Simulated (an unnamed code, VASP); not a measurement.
## Two plane-wave programs on Hf

File INCAR:

```
SYSTEM = Hf
  PREC = Accurate
  ENCUT = 520
  EDIFF = 1E-6
  ISMEAR = 0
  SIGMA = 0.1
  LREAL = .FALSE.
  LASPH = .TRUE.
  NELM = 100
  ALGO = Fast
  ISIF = 2
  LWAVE = .FALSE.
  LCHARG = .FALSE.
  GGA = CA
  NBANDS = 17
```

KPOINTS

```
Automatic mesh
0
G
  6 6 4
  0 0 0
```

Contents of POSCAR:

```
Hf
1.0
    3.1923846300      0.0000000000      0.0000000000
   -1.5961923200      2.7646861900      0.0000000000
    0.0000000000      0.0000000000      5.0450416400
Hf
2
Direct
    0.3333333300      0.6666666700      0.2500000000
    0.6666666700      0.3333333300      0.7500000000
```

Input for the unnamed code:

```yaml
crystal:
  lattice:
    - [3.19238463, 0.0, 0.0]
    - [-1.59619232, 2.76468619, 0.0]
    - [0.0, 0.0, 5.04504164]
  atoms:
    - { symbol: Hf, position: [0.33333333, 0.66666667, 0.25] }
    - { symbol: Hf, position: [0.66666667, 0.33333333, 0.75] }
basis:
  ecutwfc: 420
kpoints:
  mp_grid: { grid: [6, 6, 4] }
hamiltonian:
  xc: lda
  pseudopotentials: { kind: paw, paw: { folder: soft_1 } }
scf:
  occupations: { method: gaussian, width: 0.1 }
output:
  forces: true
  stress: true
  eigenvalues: true
```

Alike in both runs: task single point; functional LDA; k mesh 6 × 6 × 4; occupations gaussian, width 0.1 eV; no spin polarisation.

|  | VASP | unnamed code |
| --- | --- | --- |
| version | VASP 6.6.1 | unnamed code |
| potentials or method | VASP PAW LDA potentials, release 64 (Hf_pv), cutoff 520 eV | scalar-relativistic, plane waves, PAW |
| valence electrons in the cell | 20 | 52 |

|  | VASP | unnamed code | unnamed code less VASP |
| --- | --- | --- | --- |
| gap on the k mesh at the Fermi level (eV) | none | none | - |
| pressure (GPa) | -7.1 | -7.2 | -0.05 |
| traceless stress, the component that is largest in VASP (GPa) | 0.33 | 0.39 | +0.061 |

LDA's correlation is that of Perdew and Zunger in VASP and of Perdew and Wang (1992) in the unnamed code. A gap of «none» marks a metal or a gap that the smearing closes. VASP's potentials hold 20 valence electrons a cell and the unnamed code's 52, so a difference there can come from the potentials and not from the codes.

The k mesh is coarse, so the values compare programs but aren't converged. Neither program's run includes spin-orbit coupling.

Cost of the runs:

|  | unnamed code | VASP |
| --- | --- | --- |
| wall time | 0.59 s | not given |
| run on | 4 threads | 1 core |
| processor | Arm Neoverse V2 | Intel Xeon 6975P-C (Granite Rapids) |
| launch command | `dft run input.yaml --threads 4 --pin off --max-ram 10240MiB --backend cpu --events-out ev --progress --plain --runs-dir out` | `mpirun -np 1 vasp_std > vasp.out` |

Each run was timed once on a shared host, so it is rough. A time includes anything else that the run computed. The unnamed code was a development build. These times show the scale of the cost.
